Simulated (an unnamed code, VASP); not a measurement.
**SnGe5: VASP beside the unnamed code**

```
Sn Ge
1.0
     3.16197    0.00000    0.00000
    -1.58099    2.73835    0.00000
     0.00000    0.00000   14.81970
Sn Ge
1 5
Direct
  0.00000 0.00000 0.00000
  0.66667 0.33333 0.66033
  0.00000 0.00000 0.50000
  0.33333 0.66667 0.33967
  0.66667 0.33333 0.19715
  0.33333 0.66667 0.80285
```

Alike in both runs: functional PBE; k mesh 6 × 6 × 2; occupations gaussian, width 0.1 eV; no spin polarisation.

The unnamed code relaxed the structure, and its values are those at the end. VASP's run is a single point on that final structure, the one shown.

```csv
,VASP,unnamed code
version,VASP 6.6.1,unnamed code
potentials or method,"VASP PAW PBE potentials, release 64 (Sn_d, Ge_d)","scalar-relativistic, plane waves, PAW"
plane-wave cutoff (eV),520,420
valence electrons in the cell,84,84
```

VASP gave:

| Quantity | Value |
| --- | --- |
| gap on the k mesh at the Fermi level (eV) | none |
| pressure (GPa) | 0.0 |
| rms of the force components (eV/Å) | 0.009 |

Q: Which values does the unnamed code return?

A: gap on the k mesh at the Fermi level (eV): none; pressure (GPa): 0.1; rms of the force components (eV/Å): 0.007.

A gap of «none» marks a metal or a gap that the smearing closes.

The k mesh is coarse, so the values compare programs but aren't converged.

Time and hardware:

|  | VASP | unnamed code |
| --- | --- | --- |
| wall time | not given | 12 s |
| run on | 1 core | 1 thread |
| processor | Intel Xeon 8259CL | Intel Xeon 6975P-C (Granite Rapids) |
| launch command | `mpirun -np 1 vasp_std > vasp.out` | `dft run input.yaml --threads 1 --pin off --max-ram 2560MiB --backend cpu --events-out ev --progress --plain --runs-dir out` |

Each run was timed once on a host shared with other jobs, which can slow it. The unnamed code's time covers its whole relaxation, of 4 steps. The unnamed code was a development build. These times show the scale of the cost.
